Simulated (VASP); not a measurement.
**YIn: single point with LDA**

Crystal: YIn.

```
CELL_PARAMETERS angstrom
3.86014 0.00000 0.00000
0.00000 3.86014 0.00000
0.00000 0.00000 3.86014
ATOMIC_POSITIONS crystal
Y 0.50000 0.50000 0.50000
In 0.00000 0.00000 0.00000
```

| Property | Result |
| --- | --- |
| Program | VASP 6.6.1 |
| Task | single point |
| Functional | LDA |
| Potentials or basis | VASP PAW LDA potentials, release 64 (Y_sv, In_d) |
| Cutoff | 500 eV |
| k mesh | 8 × 8 × 8 |
| Occupations | gaussian, width 0.05 eV |
| Spin | no spin polarisation |
| Dipole correction | no |
| Further INCAR settings | ALGO = Normal; EDIFF = 1e-06; NBANDS = 19 |

```
Pressure               : -7.7 GPa
Band gap on the k mesh : zero (bands 12 and 13 overlap by 2.52 eV)
```

Levels at points of the mesh, in eV from the Fermi level:
```
           k point  band 10  band 11  band 12  band 13  band 14  band 15
(0.00, 0.00, 0.00)    -7.70    -0.24    -0.24     2.74     2.74     2.74
(0.50, 0.00, 0.00)    -5.60    -3.86     0.17     0.60     0.60     3.17
(0.50, 0.50, 0.00)    -5.08    -1.37    -1.37    -0.42     1.97     1.97
(0.50, 0.50, 0.50)    -2.80    -2.24    -2.24    -2.24     3.46     3.46
```

It took 22 s on 1 thread of Intel Xeon 8481C, on a shared host, peak memory 0.18 GiB.

Caveat: the cell stands under tension; spin-orbit coupling is left out, which moves the levels of the heavy elements.
